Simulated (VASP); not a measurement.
A run of VASP 6.6.1:

The input INCAR:

```
PREC     = Accurate       # precision mode
ENCUT    = 450            # plane-wave cutoff, eV
EDIFF    = 1E-7           # SCF threshold, eV
ISMEAR   = 0              # smearing method
SIGMA    = 0.05           # smearing width, eV
LREAL    = F              # projectors in reciprocal space
LASPH    = T              # aspherical terms in the spheres
NELM     = 120            # most SCF steps
ALGO     = Normal         # electronic algorithm
ISIF     = 2              # what is computed and relaxed
LWAVE    = F              # write WAVECAR
LCHARG   = F              # write CHGCAR
LDIPOL   = T            
IDIPOL   = 3            
DIPOL    = 0.5 0.5 0.359
GGA      = PE             # functional
IVDW     = 12             # dispersion correction
IBRION   = 2              # ionic algorithm
NSW      = 40             # ionic steps
EDIFFG   = -0.003         # ionic threshold
GGA_COMPAT= F            
NELMIN   = 4            
NELMDL   = -8
```

The input KPOINTS:

```
regular mesh
0
Gamma
  9 9 1
```

POSCAR

```
GaP
1.0
    3.8810983029      0.0000000000      0.0000000000
   -1.9405491515      3.3611297249      0.0000000000
    0.0000000000      0.0000000000     18.2908062858
Ga P
2 2
Selective dynamics
Direct
    0.3333333333      0.6666666667      0.2716661749  F F T
    0.3333333333      1.6666666667      0.4704250505  F F T
    0.6666666667      0.3333333333      0.2460252397  F F F
    0.6666666667      1.3333333333      0.4466974650  F F T
```

Potentials or basis: VASP PAW PBE potentials, release 64 (Ga_d, P).

Command:

```console
$ cat potpaw_PBE.64/Ga_d/POTCAR potpaw_PBE.64/P/POTCAR > POTCAR
$ mpirun -np 1 vasp_std > vasp.out
```

Hardware: 1 thread of Intel(R) Xeon(R) Platinum 8259CL CPU @ 2.50GHz (Skylake/Cascade Lake) (shared host).

How long does it take, and how much memory?

It took 36 min on 1 thread of Intel(R) Xeon(R) Platinum 8259CL CPU @ 2.50GHz (Skylake/Cascade Lake), with other jobs on the host, peak memory 0.34 GiB. Counts: scf iterations 505, k points 12, ion steps 30.
